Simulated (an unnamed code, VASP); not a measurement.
CO2: VASP beside the unnamed code

```
C O
1.0
     3.51610    0.00000    0.00000
     0.00000    3.51610    0.00000
     0.00000    0.00000    4.10430
C O
2 4
Direct
  0.01000 0.00000 0.00000
  0.50000 0.50000 0.50000
  0.23000 0.23000 0.00000
  0.27000 0.73000 0.50000
  0.77000 0.77000 0.00000
  0.73000 0.27000 0.50000
```

Alike in both runs: task single point; functional PBEsol; k mesh 4 × 4 × 4; no spin polarisation.

|  | VASP | unnamed code |
| --- | --- | --- |
| version | VASP 6.6.1 | unnamed code |
| potentials or method | VASP PAW PBE potentials, release 64 (C_h, O_h), cutoff 1340 eV | plane waves, PAW |
| occupations | gaussian, width 0.01 eV | fixed |
| valence electrons in the cell | 32 | 32 |

```csv
,VASP,unnamed code,unnamed code less VASP
rms of the force components (eV/Å),1.750,1.690,-0.0606
```

VASP's potentials were made for PBE, not for PBEsol. Atom by atom the forces differ by 0.069 eV/Å (rms over components).

The k mesh is coarse, so the values compare programs but aren't converged.
